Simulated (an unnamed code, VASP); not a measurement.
## Two plane-wave programs on Zn

Contents of INCAR:

```
SYSTEM = Zn
ALGO = Normal
EDIFF = 1E-6
EDIFFG = -0.05
ENCUT = 600
GGA = PS
IBRION = 2
ISIF = 3
ISMEAR = 0
LASPH = .TRUE.
LCHARG = .FALSE.
LREAL = .FALSE.
LWAVE = .FALSE.
NELM = 60
NSW = 80
PREC = Accurate
SIGMA = 0.1
```

KPOINTS

```
k-points
0
G
  10 10 10
  0 0 0
```

POSCAR

```
Zn
1.0
    0.0000000000      1.7129555166      1.7129555166
    1.7129555166      0.0000000000      1.7129555166
    1.7129555166      1.7129555166      0.0000000000
Zn
1
Direct
    0.0000000000      0.0000000000      0.0000000000
```

Input for the unnamed code:

```yaml
crystal:
  lattice:
    - [0.0, 1.712955398, 1.712955398]
    - [1.712955398, 0.0, 1.712955398]
    - [1.712955398, 1.712955398, 0.0]
  atoms:
    - { symbol: Zn, position: [0.0, 0.0, 0.0] }
basis:
  ecutwfc: 420
kpoints:
  mp_grid: { grid: [10, 10, 10] }
hamiltonian:
  xc: pbesol
scf:
  occupations: { method: gaussian, width: 0.1 }
output:
  forces: true
  stress: true
  eigenvalues: true
relax:
  adjacent_minimum: "off"
  f_tol: 0.05
  max_steps: 60
  cell: { stress_tol: 0.5 }
```

Alike in both runs: task relaxation of cell and atoms; functional PBEsol; k mesh 10 × 10 × 10; occupations gaussian, width 0.1 eV; no spin polarisation.

```csv
,VASP,unnamed code
version,VASP 6.6.1,unnamed code
potentials or method,"VASP PAW PBE potentials, release 64 (Zn), cutoff 600 eV","scalar-relativistic, plane waves, PAW"
valence electrons in the cell,12,12
```

The unnamed code gave:

```
gap on the k mesh at the Fermi level, each at its own relaxed structure (eV) : none
relaxed volume (Å³/atom)                                                     : 14.02
relaxed cell length with the largest relative difference (Å)                 : 2.707
```

**Question.** What did VASP give for the same quantities?

**Answer.** gap on the k mesh at the Fermi level, each at its own relaxed structure (eV): none; relaxed volume (Å³/atom): 14.12; relaxed cell length with the largest relative difference (Å): 2.713.

VASP's potentials were made for PBE, not for PBEsol. A gap of «none» marks a metal or a gap that the smearing closes.

Noted on VASP's run: the volume moved by over 15 %.

Cost of the runs:

|  | unnamed code | VASP |
| --- | --- | --- |
| wall time | 6 s | not given |
| run on | 1 thread | 1 core |
| processor | virtual AMD Turin (Zen 5) | Intel Xeon 8259CL |
| launch command | `dft run input.yaml --threads 1 --pin off --max-ram 2560MiB --backend cpu --events-out ev --progress --plain --runs-dir out` | `mpirun -np 1 vasp_std > vasp.out` |

Each run was timed once on a host shared with other jobs, which can slow it. The unnamed code's time covers its whole relaxation, of 8 steps. The unnamed code was a development build.
